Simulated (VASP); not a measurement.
Sc2SiF2, 5 atoms in the cell. The structure is tetragonal, space group P4/mmm (No. 123). Conventional cell: a = 5.448 Å, b = 5.448 Å, c = 4.028 Å, α = 90.00°, β = 90.00°, γ = 90.00°. Sc (site symmetry mmm) has 2 F at 2.01 Å and 2 Si at 2.72 Å within 2.8 Å. Si (site symmetry 4/mmm) has 4 Sc at 2.72 Å and 8 F at 3.39 Å within 3.6 Å. Within 2.7 Å of F (site symmetry mmm) lie 2 Sc at 2.01 Å. The cell was generated, and may not be a known phase.

| Quantity | Value |
| --- | --- |
| Program | VASP 6.6.1 |
| Task | relaxation of cell and atoms |
| Functional | PBE |
| Potentials or basis | VASP PAW PBE potentials, release 64 (Sc_sv, Si, F) |
| Cutoff | 600 eV |
| k mesh | 8 × 8 × 10 |
| Occupations | gaussian, width 0.1 eV |
| Spin | no spin polarisation |
| Dipole correction | no |
| Further INCAR settings | ALGO = Normal; EDIFF = 1e-07; IBRION = 2; EDIFFG = -0.01; NSW = 100; ISIF = 3 |

Potentials or basis: VASP PAW PBE potentials, release 64 (Sc_sv, Si, F).

Launch:

```bash
$ cat potpaw_PBE.64/Sc_sv/POTCAR potpaw_PBE.64/Si/POTCAR potpaw_PBE.64/F/POTCAR > POTCAR
$ mpirun -np 1 vasp_std > vasp.out
```

Hardware: 1 thread of Oxide Virtual Turin-like Processor (shared host).

Task: How long does it take, and how much memory?

Result: Wall time 21 min on 1 thread of Oxide Virtual Turin-like Processor, on a shared host, peak memory 0.45 GiB. Counts: scf iterations 39, k points 90, ion steps 4.
